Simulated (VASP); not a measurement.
# ZnO in VASP: a series of runs

The runs below take ZnO through single point, with PBE.

All numbers are computed with VASP 6.6.1; they aren't measurements. Logs are shortened: lines on timing, memory, paths and dates and some standing lists are left out, and cuts for length are marked.

## 1. The cell of the first run

The cell holds a slab with vacuum, 2 atoms: a = 3.157 Å, b = 3.157 Å, c = 28.000 Å, α = 90.00°, β = 90.00°, γ = 120.00°.

## 2. Single point, PBE

Input file INCAR:

```
SYSTEM = ZnO
ALGO = Normal ; DIPOL = 0.5 0.5 0.500
EDIFF = 1E-6 ; ENCUT = 520
GGA = PE ; GGA_COMPAT = .False.
IDIPOL = 3 ; ISIF = 2
ISMEAR = 0 ; LASPH = .True.
LCHARG = .False. ; LDIPOL = .True.
LREAL = .False. ; LWAVE = .False.
NBANDS = 16 ; NELM = 120
NELMDL = -8 ; PREC = Accurate
SIGMA = 0.02
```

Input file KPOINTS:

```
k-points
0
Gamma
  9 9 1
  0 0 0
```

Input file POSCAR:

```
ZnO
1.0
    3.1570000000      0.0000000000      0.0000000000
   -1.5785000000      2.7340421997      0.0000000000
    0.0000000000      0.0000000000     28.0000000000
Zn O
1 1
Direct
    0.3333333333      0.6666666667      0.5051071429
    0.6666666667      0.3333333333      0.4948928571
```

Potentials or basis: VASP PAW PBE potentials, release 64 (Zn, O).

Run with:

```console
$ cat potpaw_PBE.64/Zn/POTCAR potpaw_PBE.64/O/POTCAR > POTCAR
$ mpirun -np 1 vasp_std > vasp.out
```

OUTCAR:

```text
SYSTEM = ZnO
   EDIFF = 1E-6
   ENCUT = 520
   GGA = PE
   ISIF = 2
   ISMEAR = 0
   LASPH = .True.
   LREAL = .False.
   NELM = 120
   NELMDL = -8
   PREC = Accurate

 ion  position               nearest neighbor table
   1  0.333  0.667  0.505-   2 1.84   2 1.84   2 1.84
   2  0.667  0.333  0.495-   1 1.84   1 1.84   1 1.84

  LATTYP: Found a hexagonal cell.
 ALAT       =     3.1570000000
 C/A-ratio  =     8.8691796009

  Lattice vectors:

 A1 = (   3.1570000000,   0.0000000000,   0.0000000000)
 A2 = (  -1.5785000000,   2.7340421997,   0.0000000000)
 A3 = (   0.0000000000,   0.0000000000,  28.0000000000)

Analysis of symmetry for initial positions (statically):
=====================================================================
 Subroutine PRICEL returns:
 Original cell was already a primitive cell.

 Routine SETGRP: Setting up the symmetry group for a
 hexagonal supercell.

 Subroutine GETGRP returns: Found  6 space group operations
 (whereof  6 operations were pure point group operations)
 out of a pool of 24 trial point group operations.

The static configuration has the point symmetry C_3v.

Analysis of symmetry for dynamics (positions and initial velocities):
=====================================================================
 Subroutine PRICEL returns:
 Original cell was already a primitive cell.

 Routine SETGRP: Setting up the symmetry group for a
 hexagonal supercell.

 Subroutine GETGRP returns: Found  6 space group operations
 (whereof  6 operations were pure point group operations)
 out of a pool of 24 trial point group operations.

The dynamic configuration has the point symmetry C_3v.

 Subroutine INISYM returns: Found  6 space group operations
 (whereof  6 operations are pure point group operations),
 and found     1 'primitive' translations

----------------------------------------------------------------------------------------

                                     Primitive cell

  volume of cell :     241.6784

  direct lattice vectors                    reciprocal lattice vectors
     3.157000000  0.000000000  0.000000000     0.316756414  0.182879401  0.000000000
    -1.578500000  2.734042200  0.000000000     0.000000000  0.365758802  0.000000000
     0.000000000  0.000000000 28.000000000     0.000000000  0.000000000  0.035714286

  length of vectors
     3.157000000  3.157000000 28.000000000     0.365758802  0.365758802  0.035714286

  position of ions in fractional coordinates (direct lattice)
     0.333333333  0.666666667  0.505107143
     0.666666667  0.333333333  0.494892857

  ion indices of the primitive-cell ions
   primitive index   ion index
                 1           1
                 2           2

----------------------------------------------------------------------------------------

 KPOINTS: k-points

Automatic generation of k-mesh.
 Grid dimensions read from file:
 generate k-points for:    9    9    1

 Generating k-lattice:

  Cartesian coordinates                     Fractional coordinates (reciprocal lattice)
     0.035195157  0.020319933  0.000000000     0.111111111  0.000000000  0.000000000
     0.000000000  0.040639867  0.000000000     0.000000000  0.111111111  0.000000000
     0.000000000  0.000000000  0.035714286     0.000000000  0.000000000  1.000000000

  Length of vectors
     0.040639867  0.040639867  0.035714286

  Shift w.r.t. Gamma in fractional coordinates (k-lattice)
     0.000000000  0.000000000  0.000000000

 Subroutine IBZKPT returns following result:
 ===========================================

 Found     12 irreducible k-points:

 Following reciprocal coordinates:
            Coordinates               Weight
  0.000000  0.000000  0.000000      1.000000
  0.111111  0.000000  0.000000      6.000000
  0.222222  0.000000  0.000000      6.000000
  0.333333  0.000000  0.000000      6.000000
  0.444444  0.000000  0.000000      6.000000
  0.111111  0.111111  0.000000      6.000000
  0.222222  0.111111  0.000000     12.000000
  0.333333  0.111111  0.000000     12.000000
  0.444444  0.111111  0.000000      6.000000
  0.222222  0.222222  0.000000      6.000000
  0.333333  0.222222  0.000000     12.000000
  0.333333  0.333333  0.000000      2.000000
   k-points           NKPTS =     12   k-points in BZ     NKDIM =     12   number of bands    NBANDS=     16
   number of dos      NEDOS =    301   number of ions     NIONS =      2
   total plane-waves  NPLWV = 120960
   dimension x,y,z NGX =    24 NGY =   24 NGZ =  210
   dimension x,y,z NGXF=    48 NGYF=   48 NGZF=  420
   ions per type =               1   1
   NGX,Y,Z   is equivalent  to a cutoff of  12.64, 12.64, 12.47 a.u.
   NGXF,Y,Z  is equivalent  to a cutoff of  25.28, 25.28, 24.94 a.u.
 SYSTEM =  ZnO
   PREC   = accura    normal or accurate (medium, high low for compatibility)
   ISTART =      0    job   : 0-new  1-cont  2-samecut
   ICHARG =      2    charge: 1-file 2-atom 10-const
   ISPIN  =      1    spin polarized calculation?
   LNONCOLLINEAR =      F non collinear calculations
   LSORBIT =      F    spin-orbit coupling
   LASPH  =      T    aspherical Exc in radial PAW
   ENCUT  =  520.0 eV  38.22 Ry    6.18 a.u.   5.87  5.87 52.06*2*pi/ulx,y,z
   NELM   =    120;   NELMIN=  2; NELMDL= -8     # of ELM steps
   EDIFF  = 0.1E-05   stopping-criterion for ELM
   LREAL  =      F    real-space projection
   EDIFFG = 0.1E-04   stopping-criterion for IOM
   NSW    =      0    number of steps for IOM
   IBRION =     -1    ionic relax: 0-MD 1-quasi-New 2-CG
   NFREE  =      0    steps in history (QN), initial steepest desc. (CG)
   ISIF   =      2    stress and relaxation
   ISYM   =      2    0-nonsym 1-usesym 2-fastsym
   POTIM  = 0.5000    time-step for ionic-motion
   TEBEG  =    0.0;   TEEND  =   0.0 temperature during run
   PSTRESS=    0.0 pullay stress
   NELECT =      18.0000    total number of electrons
   NUPDOWN=      -1.0000    fix difference up-down
   EMIN   =  10.00;   EMAX   =-10.00  energy-range for DOS
   EFERMI =   0.00;   METHOD = LEGACY
   ISMEAR =     0;   SIGMA  =   0.02  broadening in eV -4-tet -1-fermi 0-gaus
   EFERMI_NEDOS =   21; number of points for ismear=-14 and -15
   IALGO  =     38    algorithm
   IMIX   =      4    mixing-type and parameters
     AMIX     =   0.40;   BMIX     =  1.00
     AMIX_MAG =   1.60;   BMIX_MAG =  1.00
  volume/ion in A,a.u.               =     120.84       815.46
  Fermi-wavevector in a.u.,A,eV,Ry     =   0.688789  1.301623  6.455022  0.474431
  Thomas-Fermi vector in A             =   1.769690
   LORBIT       =      0    0 simple, 1 ext, 2 COOP (PROOUT), +10 PAW based schemes
   GGA     = PE    functional components
   LHFCALC =     F    Hartree Fock is set to
   AEXX    =    0.0000 exact exchange contribution
   IVDW    =     0    specifies the selected vdW correction
   LEPSILON=     F    determine dielectric tensor
   LRPA    =     F    only Hartree local field effects (RPA)
 non-spin polarized calculation
 Gauss-broadening in eV      SIGMA  =   0.02
  energy-cutoff  :      520.00
  volume of cell :      241.68
 maximum number of plane-waves:      6550
 NGX is ok and might be reduce to    24
   NGX = 11   NGY = 11   NGZ =105

 dipolmoment           0.000000      0.000000      0.000000 electrons x Angstroem

 number of electron      17.9999987 magnetization

 dipolmoment           0.000000      0.000000     -0.085829 electrons x Angstroem

 Free energy of the ion-electron system (eV)
  ---------------------------------------------------
  ext. energy  EPLUGINS =         0.00000000
  ---------------------------------------------------
  free energy    TOTEN  =        -8.25878656 eV

  energy without entropy =       -8.25878656  energy(sigma->0) =       -8.25878656

 E-fermi :  -4.2255     XC(G=0):  -1.5225

 val. band max:       -4.3106582333   @ k =   0.0000   0.0000   0.0000
 cond. band min:      -2.8500428075   @ k =   0.0000   0.0000   0.0000
 fundamental gap:      1.4606154257
 Fermi energy:        -4.2254886349

 k-point     1 :       0.0000    0.0000    0.0000
  band No.  band energies     occupation
      1     -22.4714      2.00000
      2     -10.9296      2.00000
      3     -10.9296      2.00000
      4      -9.5254      2.00000
      5      -9.2884      2.00000
      6      -9.2884      2.00000
[... 8 lines left out ...]
     15       1.8268      0.00000
     16       1.8743      0.00000

 k-point     2 :       0.1111    0.0000    0.0000
  band No.  band energies     occupation
      1     -22.4057      2.00000
      2     -10.9647      2.00000
      3     -10.8426      2.00000
      4      -9.5627      2.00000
      5      -9.3227      2.00000
      6      -9.2926      2.00000
[... 8 lines left out ...]
     15       2.0590      0.00000
     16       2.1413      0.00000

 k-point     3 :       0.2222    0.0000    0.0000
  band No.  band energies     occupation
      1     -22.2363      2.00000
      2     -11.0059      2.00000
      3     -10.6031      2.00000
      4      -9.6952      2.00000
      5      -9.3106      2.00000
      6      -9.2991      2.00000
[... 8 lines left out ...]
     15       2.7540      0.00000
     16       2.9242      0.00000

 k-point     4 :       0.3333    0.0000    0.0000
  band No.  band energies     occupation
      1     -22.0373      2.00000
      2     -10.9476      2.00000
      3     -10.2892      2.00000
      4      -9.8088      2.00000
      5      -9.2911      2.00000
      6      -9.2508      2.00000
[... 8 lines left out ...]
     15       3.8833      0.00000
     16       4.1368      0.00000
[... 96 lines left out ...]
 k-point    10 :       0.2222    0.2222    0.0000
  band No.  band energies     occupation
      1     -21.9507      2.00000
      2     -10.7709      2.00000
      3     -10.1871      2.00000
      4      -9.8125      2.00000
      5      -9.3095      2.00000
      6      -9.1879      2.00000
[... 8 lines left out ...]
     15       4.6026      0.00000
     16       4.8484      0.00000

 k-point    11 :       0.3333    0.2222    0.0000
  band No.  band energies     occupation
      1     -21.8497      2.00000
      2     -10.5121      2.00000
      3     -10.0273      2.00000
      4      -9.8212      2.00000
      5      -9.2991      2.00000
      6      -8.9731      2.00000
[... 8 lines left out ...]
     15       5.6495      0.00000
     16       6.0326      0.00000

 k-point    12 :       0.3333    0.3333    0.0000
  band No.  band energies     occupation
      1     -21.8157      2.00000
      2     -10.3101      2.00000
      3      -9.9454      2.00000
      4      -9.8917      2.00000
      5      -9.3151      2.00000
      6      -8.5541      2.00000
[... 8 lines left out ...]
     15       6.3759      0.00000
     16       6.5249      0.00000

------------------------ aborting loop because EDIFF is reached ----------------------------------------

 vacuum level on the upper side and lower side of the slab       (xc-potential included)        -0.892         0.873

  FORCE on cell =-STRESS in cart. coord.  units (eV):
  Direction    XX          YY          ZZ          XY          YZ          ZX
  --------------------------------------------------------------------------------------
  -------------------------------------------------------------------------------------
  Total        3.0908286      3.0908286     -0.1745521      0.0000000      0.0000000     -0.0000000
  in kB       20.4902700     20.4902700     -1.1571716      0.0000000      0.0000000     -0.0000000
  external PRESSURE =      13.2744561 kB  Pullay stress =       0.0000000 kB

 VOLUME and BASIS-vectors are now :
 -----------------------------------------------------------------------------
  energy-cutoff  :      520.00
  volume of cell :      241.68
      direct lattice vectors                 reciprocal lattice vectors
     3.157000000  0.000000000  0.000000000     0.316756414  0.182879401  0.000000000
    -1.578500000  2.734042200  0.000000000     0.000000000  0.365758802  0.000000000
     0.000000000  0.000000000 28.000000000     0.000000000  0.000000000  0.035714286

 POSITION                                       TOTAL-FORCE (eV/Angst)
 -----------------------------------------------------------------------------------
     -0.00000      1.82269     14.14300         0.000000     -0.000000     -0.541300
      1.57850      0.91135     13.85700        -0.000000      0.000000      0.541300
 -----------------------------------------------------------------------------------
    total drift:                               -0.000001      0.000000     -0.002172

  FREE ENERGIE OF THE ION-ELECTRON SYSTEM (eV)
  ---------------------------------------------------
  free  energy   TOTEN  =        -8.2587865611 eV

  energy  without entropy=       -8.2587865611  energy(sigma->0) =       -8.25878656

 vacuum level on the upper side and lower side of the slab        -0.286         1.514
```

Wall time 77 s (1 thread of Intel Xeon 8481C, shared host); peak memory 0.35 GiB.

What came out:

```
Free energy            : -8.2588 eV
Largest force          : 0.541 eV/Å
Band gap on the k mesh : 1.46 eV
```

Forces on the atoms (eV/Å):
```
Zn   0.000  0.000 -0.541
O    0.000  0.000  0.541
```

## 3. Single point, PBE

Input file INCAR:

```
SYSTEM = ZnO
  PREC = Accurate
  ENCUT = 520
  EDIFF = 1E-6
  ISMEAR = 0
  SIGMA = 0.02
  LREAL = .FALSE.
  LASPH = .TRUE.
  NELM = 120
  ALGO = Normal
  ISIF = 2
  LWAVE = .FALSE.
  LCHARG = .FALSE.
  LDIPOL = .TRUE.
  IDIPOL = 3
  DIPOL = 0.5 0.5 0.500
  GGA = PE
  NBANDS = 16
  GGA_COMPAT = .FALSE.
  NELMDL = -8
```

Input file KPOINTS:

```
regular mesh
0
G
  9 9 1
  0 0 0
```

Input file POSCAR:

```
ZnO
1.0
    3.1570000000      0.0000000000      0.0000000000
   -1.5785000000      2.7340421997      0.0000000000
    0.0000000000      0.0000000000     28.0000000000
Zn O
1 1
Direct
    0.3333333333      0.6666666667      0.5127500000
    0.6666666667      0.3333333333      0.4872500000
```

Potentials or basis: VASP PAW PBE potentials, release 64 (Zn, O).

Run with:

```console
$ cat potpaw_PBE.64/Zn/POTCAR potpaw_PBE.64/O/POTCAR > POTCAR
$ mpirun -np 1 vasp_std > vasp.out
```

Run time: 2 min. Hardware: 1 thread of Intel Xeon (Emerald Rapids), shared host; peak memory 0.35 GiB.

It converged, with:

```
Free energy            : -7.6823 eV
Largest force          : 2.340 eV/Å
Band gap on the k mesh : 0.87 eV
```

Forces in eV/Å, atoms in the order of the input:
```
Zn   0.000  0.000 -2.340
O    0.000  0.000  2.340
```

Levels at points of the mesh, in eV from the valence-band top:
```csv
k point,band 7,band 8,band 9,band 10,band 11,band 12
"(0.00, 0.00, 0.00)",-3.15,0.00,0.00,0.87,3.42,3.92
```

## 4. Single point, PBE

This run uses another cell than the first one.

Input file INCAR:

```
SYSTEM = ZnO
PREC = Accurate ; ENCUT = 520
EDIFF = 1E-6 ; ISMEAR = 0
SIGMA = 0.02 ; LREAL = .FALSE.
LASPH = .TRUE. ; NELM = 120
ALGO = Normal ; ISIF = 2
LWAVE = .FALSE. ; LCHARG = .TRUE.
LDIPOL = .TRUE. ; IDIPOL = 3
DIPOL = 0.5 0.5 0.500 ; GGA = PE
LELF = .TRUE. ; LVHAR = .TRUE.
LVACPOTAV = .TRUE. ; NBANDS = 16
GGA_COMPAT = .FALSE. ; NELMDL = -8
```

KPOINTS is that of step 3.

Input file POSCAR:

```
ZnO
1.0
    3.1990000000      0.0000000000      0.0000000000
   -1.5995000000      2.7704152667      0.0000000000
    0.0000000000      0.0000000000     28.0000000000
Zn O
1 1
Direct
    0.3333333333      0.6666666667      0.5101964286
    0.6666666667      0.3333333333      0.4898035714
```

Run with:

```console
$ cat potpaw_PBE.64/Zn/POTCAR potpaw_PBE.64/O/POTCAR > POTCAR
$ mpirun -np 1 vasp_std > vasp.out
```

Run time: 1.7 min. Hardware: 1 thread of Intel Xeon 8481C, shared host; peak memory 0.35 GiB.

The run converged. Its results:

```
Free energy            : -7.9850 eV
Largest force          : 1.788 eV/Å
Band gap on the k mesh : 1.18 eV
```

Forces in eV/Å, atoms in the order of the input:
```
Zn   0.000  0.000 -1.788
O    0.000  0.000  1.788
```

Levels at points of the mesh, in eV from the valence-band top:
| k point | band 6 | band 7 | band 8 | band 9 | band 10 | band 11 | band 12 | band 13 |
| --- | --- | --- | --- | --- | --- | --- | --- | --- |
| (0.00, 0.00, 0.00) | -4.87 | -2.86 | 0.00 | 0.00 | 1.18 | 3.68 | 4.16 | 5.01 |

## 5. Single point, PBE

This run uses another cell than the first one.

Input file INCAR:

```
ALGO = Normal ; DIPOL = 0.5 0.5 0.500
EDIFF = 1E-6 ; ENCUT = 520
GGA = PE ; GGA_COMPAT = F
IDIPOL = 3 ; ISIF = 2
ISMEAR = 0 ; LASPH = T
LCHARG = F ; LDIPOL = T
LREAL = F ; LWAVE = F
NBANDS = 16 ; NELM = 120
NELMDL = -8 ; PREC = Accurate
SIGMA = 0.02
```

Input file KPOINTS:

```
k-points
0
Gamma
  9 9 1
```

Input file POSCAR:

```
ZnO
1.0
    3.3670000000      0.0000000000      0.0000000000
   -1.6835000000      2.9159075345      0.0000000000
    0.0000000000      0.0000000000     28.0000000000
Zn O
1 1
Direct
    0.3333333333      0.6666666667      0.5051071429
    0.6666666667      0.3333333333      0.4948928571
```

Run with:

```console
$ cat potpaw_PBE.64/Zn/POTCAR potpaw_PBE.64/O/POTCAR > POTCAR
$ mpirun -np 1 vasp_std > vasp.out
```

Wall time 2.9 min (1 thread of Intel Xeon 8481C, shared host); peak memory 0.39 GiB.

Results (log left out):

* Free energy: -8.2980 eV
* Largest force: 0.986 eV/Å
* Band gap on the k mesh: 1.55 eV

Forces in eV/Å, atoms in the order of the input:
```
Zn   0.000  0.000 -0.986
O    0.000  0.000  0.986
```

Levels at points of the mesh, in eV from the valence-band top:
| k point | band 7 | band 8 | band 9 | band 10 | band 11 | band 12 |
| --- | --- | --- | --- | --- | --- | --- |
| (0.00, 0.00, 0.00) | -2.05 | 0.00 | 0.00 | 1.55 | 4.39 | 4.97 |

## 6. Overview

| cell | gap on the mesh (eV) | largest force (eV/Å) |
| --- | --- | --- |
| a = 3.157, b = 3.157, c = 28.000 Å, angles 90.0, 90.0, 120.0°, 2 atoms, atomic positions A | 1.46 | 0.54 |
| a = 3.157, b = 3.157, c = 28.000 Å, angles 90.0, 90.0, 120.0°, 2 atoms, atomic positions B | 0.87 | 2.34 |
| a = 3.199, b = 3.199, c = 28.000 Å, angles 90.0, 90.0, 120.0°, 2 atoms, atomic positions C | 1.18 | 1.79 |
| a = 3.367, b = 3.367, c = 28.000 Å, angles 90.0, 90.0, 120.0°, 2 atoms, atomic positions A | 1.55 | 0.99 |

Alike in all rows: task single point; level PBE; potentials or basis VASP PAW PBE potentials, release 64 (Zn, O); no spin polarisation; k mesh 9 × 9 × 1; cutoff (eV) 520; smearing gaussian 0.02 eV.

Total energies depend on the potentials used, so only differences within one code and one set of settings carry meaning.
